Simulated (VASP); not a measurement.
**CoSi (WC type): relaxation of cell and atoms with PBE**

The system is CoSi (WC type).

```
CELL_PARAMETERS angstrom
2.73604 0.00000 0.00000
-1.36802 2.36948 0.00000
0.00000 0.00000 3.48903
ATOMIC_POSITIONS crystal
Co 0.00000 0.00000 0.00000
Si 0.33333 0.66667 0.50000
```

```yaml
Program: VASP 6.6.1
Task: relaxation of cell and atoms
Functional: PBE
Potentials_or_basis: VASP PAW PBE potentials, release 64 (Co, Si)
Cutoff: 600 eV
k_mesh: 15 × 15 × 13
Occupations: fermi-dirac, width 0.05 eV
Spin: no spin polarisation
Target_pressure: -0.00054 GPa
Dipole_correction: no
Further_INCAR_settings: ALGO = Normal; EDIFF = 1e-06; IBRION = 2; EDIFFG = -0.005; NSW = 32; ISIF = 3
```

```yaml
Relaxed_volume: 11.30 Å³/atom
Relaxed_cell: a = 2.736 Å, b = 2.736 Å, c = 3.488 Å, α = 90.00°, β = 90.00°, γ = 120.00°
Space_group_after_relaxing_to_0.1_Å: P-6m2 (No. 187)
Energy_change_on_relaxing_the_run_minimises_the_enthalpy: -0.0 meV/atom
Ionic_steps: 2
Pressure_after_relaxing: 0.0 GPa
Band_gap_on_the_k_mesh: zero (an odd number of electrons rules out a gap without spin polarisation)
```

Final structure:
```yaml
crystal:
  lattice:
    - [2.73564, 0.00000, 0.00000]
    - [-1.36782, 2.36914, 0.00000]
    - [0.00000, 0.00000, 3.48778]
  atoms:
    - { symbol: Co, position: [0.00000, 0.00000, 0.00000] }
    - { symbol: Si, position: [0.33333, 0.66667, 0.50000] }
```

Levels at points of the mesh, in eV from the Fermi level:
| k point | band 5 | band 6 | band 7 | band 8 | band 9 | band 10 |
| --- | --- | --- | --- | --- | --- | --- |
| (0.00, 0.00, 0.00) | -1.76 | -1.18 | -1.18 | 4.17 | 9.44 | 9.44 |

Run time: 120 s on 1 thread of AMD EPYC 7R13, on a shared host, peak memory 0.17 GiB.

Caveat: the cell is relaxed towards a set pressure, so the run minimises the enthalpy, not the energy; the run has no spin polarisation. Spin polarisation is off, so any magnetic state and its effect on volume and gap are missing.
